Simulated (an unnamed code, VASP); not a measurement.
# ZnSe in VASP and in the unnamed code

Contents of INCAR:

```
SYSTEM = ZnSe
PREC     = Accurate       ! precision mode
ENCUT    = 520            ! plane-wave cutoff, eV
EDIFF    = 1E-6           ! SCF threshold, eV
ISMEAR   = 0              ! smearing method
SIGMA    = 0.01           ! smearing width, eV
LREAL    = .False.        ! projectors in reciprocal space
LASPH    = .True.         ! aspherical terms in the spheres
NELM     = 150            ! most SCF steps
ALGO     = Normal         ! electronic algorithm
ISIF     = 2              ! what is computed and relaxed
LWAVE    = .False.        ! write WAVECAR
LCHARG   = .False.        ! write CHGCAR
MAGMOM   = 0 0 0 0 0 0    ! initial moments
LORBIT   = 11             ! projections on sites
LSORBIT  = .True.         ! spin-orbit coupling
GGA_COMPAT= .False.      
LORBMOM  = .True.       
GGA      = PS             ! functional
NBANDS   = 30             ! bands
```

KPOINTS

```
regular mesh
0
Gamma
  9 9 9
  0 0 0
```

File POSCAR:

```
ZnSe
1.0
    0.0464510442      2.8497045980      2.8497045980
    2.8497045980      0.0464510442      2.8497045980
    2.8497045980      2.8497045980      0.0464510442
Zn Se
1 1
Direct
    0.0013767438      0.0013767438      0.0013767438
    0.2486232562      0.2486232562      0.2486232562
```

Input for the unnamed code:

```yaml
crystal:
  lattice:
    - [0.0464510442, 2.849704598, 2.849704598]
    - [2.849704598, 0.0464510442, 2.849704598]
    - [2.849704598, 2.849704598, 0.0464510442]
  atoms:
    - { symbol: Zn, position: [0.0013767438, 0.0013767438, 0.0013767438] }
    - { symbol: Se, position: [0.2486232562, 0.2486232562, 0.2486232562] }
basis:
  ecutwfc: 420
kpoints:
  mp_grid: { grid: [9, 9, 9] }
  band_path:
    path:
      - [0.0, 0.0, 0.0]
      - [0.0, 0.0, 0.0]
      - [0.0, 0.0, 0.0]
      - [0.0, 0.0, 0.0]
      - [0.0, 0.0, 0.0]
      - [0.0, 0.0, 0.0]
      - [0.0, 0.0, 0.0]
      - [0.0, 0.0, 0.0]
      - [0.0, 0.0, 0.0]
      - [0.0, 0.0, 0.0]
      - [0.0, 0.0, 0.0]
      - [0.0, 0.0, 0.0]
      - [0.0, 0.0, 0.0]
      - [0.0, 0.0, 0.0]
      - [0.0, 0.0, 0.0]
      - [0.0, 0.0, 0.0]
      - [0.0, 0.0, 0.0]
      - [0.0, 0.0, 0.0]
      - [0.0, 0.0, 0.0]
      - [0.0, 0.0, 0.0]
      - [0.0, 0.0, 0.0]
      - [0.0, 0.0, 0.0]
      - [0.0, 0.0, 0.0]
      - [0.0, 0.0, 0.0]
      - [0.0, 0.0, 0.0]
      - [0.0, 0.0, 0.0]
      - [0.3, 0.3, 0.0]
      - [0.3166666667, 0.3166666667, 0.0]
      - [0.3333333333, 0.3333333333, 0.0]
      - [0.35, 0.35, 0.0]
      - [0.3666666667, 0.3666666667, 0.0]
      - [0.3833333333, 0.3833333333, 0.0]
      - [0.4, 0.4, 0.0]
      - [0.4166666667, 0.4166666667, 0.0]
      - [0.4333333333, 0.4333333333, 0.0]
      - [0.45, 0.45, 0.0]
      - [0.4666666667, 0.4666666667, 0.0]
      - [0.4833333333, 0.4833333333, 0.0]
      - [0.5, 0.5, 0.0]
      - [0.0, 0.3, 0.3]
      - [0.0, 0.3166666667, 0.3166666667]
      - [0.0, 0.3333333333, 0.3333333333]
      - [0.0, 0.35, 0.35]
      - [0.0, 0.3666666667, 0.3666666667]
      - [0.0, 0.3833333333, 0.3833333333]
      - [0.0, 0.4, 0.4]
      - [0.0, 0.4166666667, 0.4166666667]
      - [0.0, 0.4333333333, 0.4333333333]
      - [0.0, 0.45, 0.45]
      - [0.0, 0.4666666667, 0.4666666667]
      - [0.0, 0.4833333333, 0.4833333333]
      - [0.0, 0.5, 0.5]
      - [0.5, 0.5, 0.5]
      - [0.5, 0.5, 0.5]
      - [0.5, 0.5, 0.5]
      - [0.5, 0.5, 0.5]
      - [0.5, 0.5, 0.5]
      - [0.5, 0.5, 0.5]
      - [0.5, 0.5, 0.5]
      - [0.5, 0.5, 0.5]
      - [0.5, 0.5, 0.5]
      - [0.5, 0.5, 0.5]
      - [0.5, 0.5, 0.5]
      - [0.5, 0.5, 0.5]
      - [0.5, 0.5, 0.5]
      - [0.0, 0.0, 0.5]
      - [0.0, 0.0, 0.5]
      - [0.0, 0.0, 0.5]
      - [0.0, 0.0, 0.5]
      - [0.0, 0.0, 0.5]
      - [0.0, 0.0, 0.5]
      - [0.0, 0.0, 0.5]
      - [0.0, 0.0, 0.5]
      - [0.0, 0.0, 0.5]
      - [0.0, 0.0, 0.5]
      - [0.0, 0.0, 0.5]
      - [0.0, 0.0, 0.5]
      - [0.0, 0.0, 0.5]
    npoints: 1
hamiltonian:
  xc: pbesol
scf:
  occupations: { method: fixed }
  n_extra_bands: 10
output:
  eigenvalues: true
magnetization:
  noncollinear: true
  spin_orbit: true
```

Alike in both runs: task single point; functional PBEsol; k mesh 9 × 9 × 9; non-collinear spin, spin-orbit coupling.

```csv
,VASP,unnamed code
version,VASP 6.6.1,unnamed code
potentials or method,"VASP PAW PBE potentials, release 64 (Zn, Se), cutoff 520 eV","plane waves, PAW"
occupations,"gaussian, width 0.01 eV",fixed
valence electrons in the cell,18,28
```

|  | VASP | unnamed code | unnamed code less VASP |
| --- | --- | --- | --- |
| net moment per atom (μB) | 0.00 | 0.00 | 0.000 |

VASP's potentials were made for PBE, not for PBEsol. VASP's potentials hold 18 valence electrons a cell and the unnamed code's 28, so a difference there can come from the potentials and not from the codes.

Run times:

- unnamed code: 9.4 s of wall time on 4 threads of an Intel Xeon Platinum 8488C (Sapphire Rapids), started by `dft run input.yaml --threads 4 --pin off --max-ram 8192MiB --backend cpu --events-out ev --progress --plain --runs-dir out`.

Each run was timed once on a host shared with other jobs, which can slow it. A time includes anything else that the run computed. The unnamed code was a development build.
